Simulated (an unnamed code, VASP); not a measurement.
One calculation of ZnCu2SnS4, two programs

```
CELL_PARAMETERS angstrom
-2.70702 2.70702 5.41110
2.70702 -2.70702 5.41110
2.70702 2.70702 -5.41110
ATOMIC_POSITIONS crystal
Zn 0.25000 0.75000 0.50000
Cu 0.00000 0.00000 0.00000
Cu 0.75000 0.25000 0.50000
Sn 0.50000 0.50000 0.00000
S 0.37130 0.89343 0.00646
S 0.10657 0.11304 0.47788
S 0.88696 0.36484 0.99354
S 0.63516 0.62870 0.52212
```

Alike in both runs: task single point; functional LDA; k mesh 6 × 6 × 6; no spin polarisation.

|  | VASP | unnamed code |
| --- | --- | --- |
| version | VASP 6.6.1 | unnamed code |
| potentials or method | VASP PAW LDA potentials, release 64 (Zn, Cu, Sn_d, S) | plane waves, PAW |
| plane-wave cutoff (eV) | 520 | 420 |
| occupations | gaussian, width 0.01 eV | fixed |
| valence electrons in the cell | 72 | 88 |

VASP gave:

| Item | Value |
| --- | --- |
| gap on the k mesh at the Fermi level (eV) | 0.12 |
| pressure (GPa) | -3.8 |
| rms of the force components (eV/Å) | 0.091 |

Problem. Estimate the unnamed code's values.

Solution. gap on the k mesh at the Fermi level (eV): 0.08; pressure (GPa): -3.9; rms of the force components (eV/Å): 0.108.

LDA's correlation is that of Perdew and Zunger in VASP and of Perdew and Wang (1992) in the unnamed code. Atom by atom the forces differ by 0.017 eV/Å (rms over components). VASP's potentials hold 72 valence electrons a cell and the unnamed code's 88, so a difference there can come from the potentials and not from the codes.

How long it took:

- unnamed code: 5.5 s of wall time on 8 threads of an Arm Neoverse V2, started by `dft run input.yaml --threads 8 --pin off --max-ram 20275MiB --backend cpu --events-out ev --progress --plain --runs-dir out`.

Each run was timed once on a host shared with other jobs, which can slow it. A run may also have computed things that aren't shown. The unnamed code was a development build.
